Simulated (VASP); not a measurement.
H13O6F, 20 atoms in the cell. The cell holds a disordered packing, 20 atoms: a = 5.981 Å, b = 5.981 Å, c = 5.981 Å, α = 90.00°, β = 90.00°, γ = 90.00°. 

```yaml
Program: VASP 6.6.1
Task: single point
Functional: r2SCAN
Dispersion: D3(BJ)
Potentials_or_basis: VASP PAW PBE potentials, release 64 (O, H, F)
Cutoff: 520 eV
k_mesh: 1 × 1 × 1
Occupations: fermi-dirac, width 0.05 eV
Spin: no spin polarisation
Dipole_correction: no
Further_INCAR_settings: LREAL = Auto; ALGO = Normal; EDIFF = 1e-06; NBANDS = 44
```

Potentials or basis: VASP PAW PBE potentials, release 64 (O, H, F).

Launch:

```bash
$ cat potpaw_PBE.64/O/POTCAR potpaw_PBE.64/H/POTCAR potpaw_PBE.64/F/POTCAR > POTCAR
$ cp INCAR.step1 INCAR
$ mpirun -np 1 vasp_gam > vasp.out
$ cp INCAR.step2 INCAR
$ mpirun -np 1 vasp_gam > vasp.out
```

Hardware: 1 thread of Intel Xeon 8481C (shared host).

Problem. How long does it take, and how much memory?

Solution. Run time: 49 s on 1 thread of Intel Xeon 8481C, on a shared host, peak memory 0.33 GiB. Counts: k points 1.
